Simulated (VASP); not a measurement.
# Re in VASP: a series of runs

The runs below take Re through single point, with PBE.

Program: VASP 6.6.1. These are calculated values, not measurements. Logs are shortened: lines on timing, memory, paths and dates and some standing lists are left out, and cuts for length are marked.

## 1. The cell of the first run

It takes space group Fmmm (No. 69, orthorhombic). The conventional cell has a = 3.114 Å, b = 4.360 Å, c = 4.448 Å, α = 90.00°, β = 90.00°, γ = 90.00°. Within 3.5 Å of Re (site symmetry mmm) lie 14 Re at 2.68 to 3.11 Å.

## 2. Single point, PBE (xy shear strain of -2 %)

The input, INCAR:

```
SYSTEM = Re
  ALGO = Normal
  EDIFF = 1E-6
  ENCUT = 600
  GGA = PE
  GGA_COMPAT = .FALSE.
  ISIF = 2
  ISMEAR = -1
  LASPH = .TRUE.
  LCHARG = .FALSE.
  LREAL = .FALSE.
  LWAVE = .FALSE.
  NBANDS = 10
  NELM = 120
  PREC = Accurate
  SIGMA = 0.05
```

The input, KPOINTS:

```
k-points
0
G
  15 15 15
  0 0 0
```

The input, POSCAR:

```
Re
1.0
   -1.5726607999      1.5726607999      1.5570899009
    1.5726607999     -1.5726607999      1.5570899009
    1.5415190019      1.5415190019     -1.5570899009
Re
1
Direct
    0.0000000000      0.0000000000      0.0000000000
```

Potentials or basis: VASP PAW PBE potentials, release 64 (Re).

Launch:

```sh
$ cat potpaw_PBE.64/Re/POTCAR > POTCAR
$ mpirun -np 1 vasp_std > vasp.out
```

OUTCAR:

```text
SYSTEM = Re
   EDIFF = 1E-6
   ENCUT = 600
   GGA = PE
   ISIF = 2
   ISMEAR = -1
   LASPH = .TRUE.
   LREAL = .FALSE.
   NELM = 120
   PREC = Accurate

 ion  position               nearest neighbor table
   1  0.000  0.000  0.000-

  LATTYP: Found a face centered orthorhombic cell.
 ALAT       =     3.1141798018
 B/A-ratio  =     1.4000714268
 C/A-ratio  =     1.4283556980

  Lattice vectors:

 A1 = (  -0.0311417980,   3.1141798018,   0.0000000000)
 A2 = (  -1.5726607999,   1.5726607999,   1.5570899009)
 A3 = (   1.5415190019,   1.5415190019,   1.5570899009)

Analysis of symmetry for initial positions (statically):
=====================================================================
 Subroutine PRICEL returns:
 Original cell was already a primitive cell.

 Routine SETGRP: Setting up the symmetry group for a
 face centered orthorhombic supercell.

 Subroutine GETGRP returns: Found  8 space group operations
 (whereof  8 operations were pure point group operations)
 out of a pool of  8 trial point group operations.

The static configuration has the point symmetry D_2h.

Analysis of symmetry for dynamics (positions and initial velocities):
=====================================================================
 Subroutine PRICEL returns:
 Original cell was already a primitive cell.

 Routine SETGRP: Setting up the symmetry group for a
 face centered orthorhombic supercell.

 Subroutine GETGRP returns: Found  8 space group operations
 (whereof  8 operations were pure point group operations)
 out of a pool of  8 trial point group operations.

The dynamic configuration has the point symmetry D_2h.

 Subroutine INISYM returns: Found  8 space group operations
 (whereof  8 operations are pure point group operations),
 and found     1 'primitive' translations

----------------------------------------------------------------------------------------

                                     Primitive cell

  volume of cell :      15.0993

  direct lattice vectors                    reciprocal lattice vectors
    -1.572660800  1.572660800  1.557089901     0.003211440  0.321143952  0.321111838
     1.572660800 -1.572660800  1.557089901     0.321143952  0.003211440  0.321111838
     1.541519002  1.541519002 -1.557089901     0.324355392  0.324355392  0.000000000

  length of vectors
     2.714968313  2.714968313  2.679009262     0.454154780  0.454154780  0.458707794

  position of ions in fractional coordinates (direct lattice)
     0.000000000  0.000000000  0.000000000

  ion indices of the primitive-cell ions
   primitive index   ion index
                 1           1

----------------------------------------------------------------------------------------

 KPOINTS: k-points

Automatic generation of k-mesh.
 Grid dimensions read from file:
 generate k-points for:   15   15   15

 Generating k-lattice:

  Cartesian coordinates                     Fractional coordinates (reciprocal lattice)
     0.000214096  0.021409597  0.021407456     0.066666667  0.000000000 -0.000000000
     0.021409597  0.000214096  0.021407456     0.000000000  0.066666667 -0.000000000
     0.021623693  0.021623693  0.000000000     0.000000000  0.000000000  0.066666667

  Length of vectors
     0.030276985  0.030276985  0.030580520

  Shift w.r.t. Gamma in fractional coordinates (k-lattice)
     0.000000000  0.000000000  0.000000000

 Subroutine IBZKPT returns following result:
 ===========================================

 Found    512 irreducible k-points:

 Following reciprocal coordinates:
            Coordinates               Weight
  0.000000  0.000000  0.000000      1.000000
  0.066667  0.000000 -0.000000      8.000000
  0.133333  0.000000 -0.000000      8.000000
  0.200000  0.000000 -0.000000      8.000000
  0.266667  0.000000 -0.000000      8.000000
  0.333333  0.000000 -0.000000      8.000000
[... 16 lines left out ...]
  0.133333  0.133333 -0.000000      4.000000
  0.200000  0.133333 -0.000000      8.000000
 [... further k-points ...]
   k-points           NKPTS =    512   k-points in BZ     NKDIM =    512   number of bands    NBANDS=     10
   number of dos      NEDOS =    301   number of ions     NIONS =      1
   total plane-waves  NPLWV =  13824
   dimension x,y,z NGX =    24 NGY =   24 NGZ =   24
   dimension x,y,z NGXF=    48 NGYF=   48 NGZF=   48
   ions per type =               1
   NGX,Y,Z   is equivalent  to a cutoff of  14.70, 14.70, 14.89 a.u.
   NGXF,Y,Z  is equivalent  to a cutoff of  29.39, 29.39, 29.79 a.u.
 SYSTEM =  Re
   PREC   = accura    normal or accurate (medium, high low for compatibility)
   ISTART =      0    job   : 0-new  1-cont  2-samecut
   ICHARG =      2    charge: 1-file 2-atom 10-const
   ISPIN  =      1    spin polarized calculation?
   LNONCOLLINEAR =      F non collinear calculations
   LSORBIT =      F    spin-orbit coupling
   LASPH  =      T    aspherical Exc in radial PAW
   ENCUT  =  600.0 eV  44.10 Ry    6.64 a.u.   5.42  5.42  5.35*2*pi/ulx,y,z
   NELM   =    120;   NELMIN=  2; NELMDL= -5     # of ELM steps
   EDIFF  = 0.1E-05   stopping-criterion for ELM
   LREAL  =      F    real-space projection
   EDIFFG = 0.1E-04   stopping-criterion for IOM
   NSW    =      0    number of steps for IOM
   IBRION =     -1    ionic relax: 0-MD 1-quasi-New 2-CG
   NFREE  =      0    steps in history (QN), initial steepest desc. (CG)
   ISIF   =      2    stress and relaxation
   ISYM   =      2    0-nonsym 1-usesym 2-fastsym
   POTIM  = 0.5000    time-step for ionic-motion
   TEBEG  =    0.0;   TEEND  =   0.0 temperature during run
   PSTRESS=    0.0 pullay stress
   NELECT =       7.0000    total number of electrons
   NUPDOWN=      -1.0000    fix difference up-down
   EMIN   =  10.00;   EMAX   =-10.00  energy-range for DOS
   EFERMI =   0.00;   METHOD = LEGACY
   ISMEAR =    -1;   SIGMA  =   0.05  broadening in eV -4-tet -1-fermi 0-gaus
   EFERMI_NEDOS =   21; number of points for ismear=-14 and -15
   IALGO  =     38    algorithm
   IMIX   =      4    mixing-type and parameters
     AMIX     =   0.40;   BMIX     =  1.00
     AMIX_MAG =   1.60;   BMIX_MAG =  1.00
  volume/ion in A,a.u.               =      15.10       101.90
  Fermi-wavevector in a.u.,A,eV,Ry     =   1.267034  2.394347 21.842458  1.605375
  Thomas-Fermi vector in A             =   2.400203
   LORBIT       =      0    0 simple, 1 ext, 2 COOP (PROOUT), +10 PAW based schemes
   GGA     = PE    functional components
   LHFCALC =     F    Hartree Fock is set to
   AEXX    =    0.0000 exact exchange contribution
   IVDW    =     0    specifies the selected vdW correction
   LEPSILON=     F    determine dielectric tensor
   LRPA    =     F    only Hartree local field effects (RPA)
 non-spin polarized calculation
  energy-cutoff  :      600.00
  volume of cell :       15.10
 maximum number of plane-waves:       531
 NGX is ok and might be reduce to    24
   NGX = 11   NGY = 11   NGZ = 11

 number of electron       7.0000000 magnetization

 Free energy of the ion-electron system (eV)
  ---------------------------------------------------
  ext. energy  EPLUGINS =         0.00000000
  ---------------------------------------------------
  free energy    TOTEN  =       -12.10113297 eV

  energy without entropy =      -12.08936297  energy(sigma->0) =      -12.09524797

 E-fermi :   8.4825     XC(G=0): -13.5886

 val. band max:        8.4779913243   @ k =  -0.0667   0.1333   0.4000
 cond. band min:       8.4835118383   @ k =  -0.2000  -0.4000   0.0667
 fundamental gap:      0.0055205141
 Fermi energy:         8.4824532712

 k-point     1 :       0.0000    0.0000    0.0000
  band No.  band energies     occupation
      1      -2.1086      2.00000
      2       5.6593      2.00000
      3       5.8332      2.00000
      4       6.0296      2.00000
      5       9.2254      0.00000
      6       9.2382      0.00000
      7      23.7883      0.00000
      8      23.9905      0.00000
      9      24.1891      0.00000
     10      35.7778      0.00000

 k-point     2 :       0.0667    0.0000   -0.0000
  band No.  band energies     occupation
      1      -1.8964      2.00000
      2       5.6282      2.00000
      3       5.8512      2.00000
      4       6.1096      2.00000
      5       9.0537      0.00002
      6       9.2401      0.00000
      7      24.0583      0.00000
      8      24.3215      0.00000
      9      24.5445      0.00000
     10      33.9320      0.00000

 k-point     3 :       0.1333    0.0000   -0.0000
  band No.  band energies     occupation
      1      -1.2920      2.00000
      2       5.3754      2.00000
      3       5.7403      2.00000
      4       6.6570      2.00000
      5       8.7181      0.01779
      6       9.2654      0.00000
      7      24.4424      0.00000
      8      25.3147      0.00000
      9      25.4831      0.00000
     10      31.7360      0.00000

 k-point     4 :       0.2000    0.0000   -0.0000
  band No.  band energies     occupation
      1      -0.4093      2.00000
      2       4.9641      2.00000
      3       5.5253      2.00000
      4       7.6106      2.00000
      5       8.5609      0.34466
      6       9.3346      0.00000
      7      24.3726      0.00000
      8      25.6697      0.00000
      9      26.9715      0.00000
     10      30.8009      0.00000
[... 222 lines left out ...]
 k-point    22 :      -0.0667    0.0667    0.0000
  band No.  band energies     occupation
      1      -1.9016      2.00000
      2       5.5487      2.00000
      3       5.7962      2.00000
      4       6.2261      2.00000
      5       9.0948      0.00001
      6       9.2397      0.00000
      7      24.2038      0.00000
      8      24.3273      0.00000
      9      24.3364      0.00000
     10      34.0460      0.00000

 k-point    23 :       0.1333    0.1333   -0.0000
  band No.  band energies     occupation
      1       0.1178      2.00000
      2       4.9396      2.00000
      3       5.0995      2.00000
      4       8.3203      1.92488
      5       8.3390      1.89264
      6       9.5456      0.00000
      7      24.8355      0.00000
      8      25.1450      0.00000
      9      26.7427      0.00000
     10      30.4545      0.00000

 k-point    24 :       0.2000    0.1333   -0.0000
  band No.  band energies     occupation
      1       1.0318      2.00000
      2       4.5519      2.00000
      3       4.8827      2.00000
      4       8.3977      1.68956
      5       9.7148      0.00000
      6       9.7755      0.00000
      7      23.1277      0.00000
      8      24.6408      0.00000
      9      27.7237      0.00000
     10      28.6334      0.00000

 [... further k-points ...]

------------------------ aborting loop because EDIFF is reached ----------------------------------------

  FORCE on cell =-STRESS in cart. coord.  units (eV):
  Direction    XX          YY          ZZ          XY          YZ          ZX
  --------------------------------------------------------------------------------------
  -------------------------------------------------------------------------------------
  Total       -0.0150720     -0.0150720     -0.0502399      0.2492212      0.0000000      0.0000000
  in kB       -1.5992810     -1.5992810     -5.3309178     26.4446579      0.0000000      0.0000000
  external PRESSURE =      -2.8431599 kB  Pullay stress =       0.0000000 kB

 VOLUME and BASIS-vectors are now :
 -----------------------------------------------------------------------------
  energy-cutoff  :      600.00
  volume of cell :       15.10
      direct lattice vectors                 reciprocal lattice vectors
    -1.572660800  1.572660800  1.557089901     0.003211440  0.321143952  0.321111838
     1.572660800 -1.572660800  1.557089901     0.321143952  0.003211440  0.321111838
     1.541519002  1.541519002 -1.557089901     0.324355392  0.324355392  0.000000000

 POSITION                                       TOTAL-FORCE (eV/Angst)
 -----------------------------------------------------------------------------------
      0.00000      0.00000      0.00000        -0.000000     -0.000000     -0.000000
 -----------------------------------------------------------------------------------
    total drift:                                0.000000      0.000000      0.000000

  FREE ENERGIE OF THE ION-ELECTRON SYSTEM (eV)
  ---------------------------------------------------
  free  energy   TOTEN  =       -12.1011329715 eV

  energy  without entropy=      -12.0893629696  energy(sigma->0) =      -12.09524797
```

It took 70 s on 1 thread of Intel Xeon (Emerald Rapids), shared host; peak memory 0.23 GiB.

Results:

- Free energy: -12.1011 eV
- Pressure: -0.3 GPa
- Band gap on the k mesh: zero (an odd number of electrons rules out a gap without spin polarisation)

Caveat: the cell differs from its parent crystal (xy shear strain of -2 %); spin-orbit coupling is left out, which moves the levels of the heavy elements.

## 3. Single point, PBE

The input, INCAR:

```
PREC = Accurate ; ENCUT = 600
EDIFF = 1E-6 ; ISMEAR = -1
SIGMA = 0.05 ; LREAL = F
LASPH = T ; NELM = 120
ALGO = Normal ; ISIF = 2
LWAVE = F ; LCHARG = F
GGA = PE ; NBANDS = 10
GGA_COMPAT = F
```

The input, KPOINTS:

```
regular mesh
0
Gamma
  4 4 4
```

The input, POSCAR:

```
Re
1.0
   -1.5570899009      1.5570899009      1.5570899009
    1.5570899009     -1.5570899009      1.5570899009
    1.5570899009      1.5570899009     -1.5570899009
Re
1
Direct
    0.0000000000      0.0000000000      0.0000000000
```

Potentials or basis: VASP PAW PBE potentials, release 64 (Re).

Launch:

```sh
$ cat potpaw_PBE.64/Re/POTCAR > POTCAR
$ mpirun -np 1 vasp_std > vasp.out
```

It took 3.2 s on 1 thread of Intel Xeon 8481C, shared host; peak memory 0.14 GiB.

It converged, with:

* Free energy: -11.9023 eV
* Pressure: 4.9 GPa
* Band gap on the k mesh: zero (an odd number of electrons rules out a gap without spin polarisation)

Levels at points of the mesh, in eV from the Fermi level:
```
           k point  band 1  band 2  band 3  band 4  band 5  band 6
(0.00, 0.00, 0.00)  -10.63   -2.69   -2.69   -2.69    0.65    0.65
(0.50, 0.00, 0.00)   -7.37   -4.88   -0.12    0.54    1.39    4.25
(0.50, 0.50, 0.50)   -6.97   -6.97    3.35    3.35    3.35    7.78
```

Caveat: the k points lie up to 0.71 Å⁻¹ apart, too coarse for converged energies and pressures of a metal; spin-orbit coupling is left out, which moves the levels of the heavy elements.

## 4. Single point, PBE

The input, INCAR:

```
ALGO = Normal
EDIFF = 1E-6
ENCUT = 600
GGA = PE
GGA_COMPAT = F
ISIF = 2
ISMEAR = -1
LASPH = T
LCHARG = F
LREAL = F
LWAVE = F
NBANDS = 10
NELM = 120
PREC = Accurate
SIGMA = 0.05
```

The input, KPOINTS:

```
k-points
0
Gamma
  21 21 21
```

POSCAR is that of step 3.

Launch:

```sh
$ cat potpaw_PBE.64/Re/POTCAR > POTCAR
$ mpirun -np 1 vasp_std > vasp.out
```

Run time: 37 s. Hardware: 1 thread of Intel Xeon 8481C, shared host; peak memory 0.19 GiB.

The run converged. Its results:

```yaml
Free_energy: -12.1148 eV
Pressure: -0.7 GPa
Band_gap_on_the_k_mesh: zero (an odd number of electrons rules out a gap without spin polarisation)
```

Levels at points of the mesh, in eV from the Fermi level:
| k point | band 1 | band 2 | band 3 | band 4 | band 5 | band 6 |
| --- | --- | --- | --- | --- | --- | --- |
| (0.00, 0.00, 0.00) | -10.62 | -2.67 | -2.67 | -2.67 | 0.71 | 0.71 |

Caveat: spin-orbit coupling is left out, which moves the levels of the heavy elements.

## 5. Summary

| cell | k mesh | gap on the mesh (eV) | pressure (GPa) |
| --- | --- | --- | --- |
| a = 2.715, b = 2.715, c = 2.679 Å, angles 109.5, 109.5, 110.0°, 1 atom | 15 × 15 × 15 | none | -0.3 |
| a = 2.697 Å, angles 109.5°, 1 atom | 4 × 4 × 4 | none | 4.9 |
| a = 2.697 Å, angles 109.5°, 1 atom | 21 × 21 × 21 | none | -0.7 |

Alike in all rows: task single point; level PBE; potentials or basis VASP PAW PBE potentials, release 64 (Re); no spin polarisation; cutoff (eV) 600; smearing fermi-dirac 0.05 eV.

Caveats: some runs use coarse meshes; spin-orbit coupling is left out, which moves the levels of the heavy elements.

Total energies depend on the potentials used, so only differences within one code and one set of settings carry meaning.

The gap in the log of VASP goes by the Fermi energy; the results here count the filled bands.